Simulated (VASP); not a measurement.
Here is a VASP 6.6.1 calculation.

File POSCAR:

```
SnO2
1.0
    5.1410337939      0.0000000000      0.0000000000
    0.0000000000      5.1410337939      0.0000000000
    0.0000000000      0.0000000000      2.9445198908
Sn O
2 4
Direct
    0.0000000000      0.0000000000      0.0000000000
    0.5000000000      0.5000000000      0.5000000000
    0.3058934984      0.3058934984      0.0000000000
    0.1941065016      0.8058934984      0.5000000000
    0.6941065016      0.6941065016      0.0000000000
    0.8058934984      0.1941065016      0.5000000000
```

Contents of INCAR.step1:

```
  PREC = Accurate
  ENCUT = 520
  ISMEAR = 0
  SIGMA = 0.05
  LREAL = F
  LASPH = T
  NELM = 100
  NBANDS = 35
  GGA = PE
  ALGO = Normal
  EDIFF = 1E-4
  LWAVE = T
  LCHARG = F
```

File INCAR.step2:

```
  PREC = Accurate
  ENCUT = 520
  EDIFF = 1E-7
  ISMEAR = 0
  SIGMA = 0.05
  LREAL = F
  LASPH = T
  NELM = 100
  ALGO = Normal
  ISIF = 2
  LWAVE = F
  LCHARG = F
  METAGGA = R2SCAN
  LMIXTAU = T
  NBANDS = 35
  ISTART = 1
```

The input KPOINTS:

```
Automatic mesh
0
Gamma
  6 6 8
```

Potentials or basis: VASP PAW PBE potentials, release 64 (Sn_d, O).

Launch:

```sh
$ cat potpaw_PBE.64/Sn_d/POTCAR potpaw_PBE.64/O/POTCAR > POTCAR
$ cp INCAR.step1 INCAR
$ mpirun -np 1 vasp_std > vasp.out
$ cp INCAR.step2 INCAR
$ mpirun -np 1 vasp_std > vasp.out
```

**Question.** Predict the band gap on the k mesh.

**Answer.** 1.57 eV.

**Question.** Predict the largest force.

**Answer.** 0.213 eV/Å.

**Question.** Estimate the pressure.

**Answer.** -3.4 GPa.

Forces on the atoms (eV/Å):
```
Sn   0.000  0.000  0.000
Sn   0.000  0.000  0.000
O    0.151  0.151  0.000
O   -0.151  0.151  0.000
O   -0.151 -0.151  0.000
O    0.151 -0.151  0.000
```

Caveat: the cell differs from its parent crystal (strain +0.080 along x and y, -0.080 along z); the stress differs along the axes, from -15 to 20 GPa; the PAW data sets were made with another functional, which shifts forces and pressure a little; spin-orbit coupling is left out, which moves the levels of the heavy elements. A k mesh can miss the band edges.

Cost: the r2SCAN single point behind this (6 atoms in its input) took 6.8 min of wall time on one MPI rank of Intel Xeon 6975P-C (Granite Rapids). The host was shared, so the time is rough.
